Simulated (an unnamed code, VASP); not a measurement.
# Two plane-wave programs on LiF

INCAR

```
SYSTEM = LiF
PREC = Accurate
ENCUT = 600
EDIFF = 1E-7
ISMEAR = 0
SIGMA = 0.1
LREAL = .False.
LASPH = .True.
NELM = 100
ALGO = Normal
ISIF = 3
LWAVE = .False.
LCHARG = .False.
GGA = PE
IBRION = 2
NSW = 90
EDIFFG = -0.04
```

File KPOINTS:

```
regular mesh
0
Gamma
  6 6 6
  0 0 0
```

The input POSCAR:

```
LiF
1.0
    2.8435283100      1.6417118300      3.3715186600
   -2.8435283100      1.6417118300      3.3715186600
    0.0000000000     -3.2834236700      3.3715186600
Li F
5 5
Direct
    0.1647721900      0.1647721900      0.1647721900
    0.8352278100      0.8352278100      0.8352278100
    0.6121795600      0.0000000000      0.3878204400
    0.3878204400      0.6121795600      0.0000000000
    0.0000000000      0.3878204400      0.6121795600
    0.3352278100      0.3352278100      0.3352278100
    0.1121795600      0.5000000000      0.8878204400
    0.8878204400      0.1121795600      0.5000000000
    0.5000000000      0.8878204400      0.1121795600
    0.6647721900      0.6647721900      0.6647721900
```

Input for the unnamed code:

```yaml
crystal:
  lattice:
    - [2.84352831, 1.64171183, 3.37151866]
    - [-2.84352831, 1.64171183, 3.37151866]
    - [0.0, -3.28342367, 3.37151866]
  atoms:
    - { symbol: Li, position: [0.16477219, 0.16477219, 0.16477219] }
    - { symbol: Li, position: [0.83522781, 0.83522781, 0.83522781] }
    - { symbol: Li, position: [0.61217956, 0.0, 0.38782044] }
    - { symbol: Li, position: [0.38782044, 0.61217956, 0.0] }
    - { symbol: Li, position: [0.0, 0.38782044, 0.61217956] }
    - { symbol: F, position: [0.33522781, 0.33522781, 0.33522781] }
    - { symbol: F, position: [0.11217956, 0.5, 0.88782044] }
    - { symbol: F, position: [0.88782044, 0.11217956, 0.5] }
    - { symbol: F, position: [0.5, 0.88782044, 0.11217956] }
    - { symbol: F, position: [0.66477219, 0.66477219, 0.66477219] }
basis:
  ecutwfc: 420
kpoints:
  mp_grid: { grid: [6, 6, 6] }
hamiltonian:
  xc: pbe
scf:
  occupations: { method: gaussian, width: 0.1 }
  lower_state_search: "off"
output:
  forces: true
  stress: true
  eigenvalues: true
relax:
  adjacent_minimum: "off"
  f_tol: 0.04
  max_steps: 70
  cell: { stress_tol: 0.4 }
```

Alike in both runs: task relaxation of cell and atoms; functional PBE; k mesh 6 × 6 × 6; occupations gaussian, width 0.1 eV; no spin polarisation.

|  | VASP | unnamed code |
| --- | --- | --- |
| version | VASP 6.6.1 | unnamed code |
| potentials or method | VASP PAW PBE potentials, release 64 (Li_sv, F), cutoff 600 eV | scalar-relativistic, plane waves, PAW |
| valence electrons in the cell | 50 | 50 |

VASP gave:

```
gap on the k mesh at the Fermi level, each at its own relaxed structure (eV) : 6.12
relaxed volume (Å³/atom)                                                     : 11.93
relaxed length of the cell vector where the two differ most in proportion (Å)              : 5.072
```

Task: Estimate the unnamed code's values.

Result: gap on the k mesh at the Fermi level, each at its own relaxed structure (eV): 6.14; relaxed volume (Å³/atom): 11.94; relaxed length of the cell vector where the two differ most in proportion (Å): 5.075.

Noted on VASP's run: the cutoff is under 1.25 times that of the potentials, so the pressure is a little rough; the volume moved by over 15 %.

Time and hardware:

- unnamed code: 118 s of wall time on 1 thread of an Arm Neoverse V1, started by `dft run input.yaml --threads 1 --pin off --max-ram 2560MiB --backend cpu --events-out ev --progress --plain --runs-dir out`.

Each run was timed once on a shared host, so it is rough. The unnamed code's time covers its whole relaxation, of 10 steps. The unnamed code was a development build. These times show the scale of the cost.
